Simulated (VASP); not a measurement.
Input of a VASP 6.6.1 run:

The input INCAR:

```
SYSTEM = Cu
ALGO = Fast ; EDIFF = 1E-7
ENCUT = 520 ; GGA = PE
ISIF = 2 ; ISMEAR = 0
LASPH = .True. ; LCHARG = .True.
LELF = .True. ; LREAL = .False.
LVHAR = .True. ; LWAVE = .False.
NBANDS = 18 ; NELM = 60
PREC = Accurate ; SIGMA = 0.15
```

File KPOINTS:

```
k-points
0
Gamma
  18 18 18
  0 0 0
```

File POSCAR:

```
Cu
1.0
    1.2386412945     -4.0308860292      0.0000000000
    1.2386412945      4.0308860292      0.0000000000
    0.0000000000      0.0000000000      2.5142119659
Cu
2
Direct
    0.1340351705      0.8659648295      0.2500000000
    0.8659648295      0.1340351705      0.7500000000
```

Potentials or basis: VASP PAW PBE potentials, release 64 (Cu).

Command:

```console
$ cat potpaw_PBE.64/Cu/POTCAR > POTCAR
$ mpirun -np 1 vasp_std > vasp.out
```

(1) Estimate the pressure.

(2) What does it give for the band gap on the k mesh?

(3) What does it give for the largest force?

Answers

(1) 0.7 GPa.

(2) zero (bands 11 and 12 overlap by 5.56 eV).

(3) 0.005 eV/Å.

The PBE single point behind this (2 atoms in its input) took 14 min of wall time on one MPI rank of Intel Xeon 8259CL. The host was shared with other jobs.
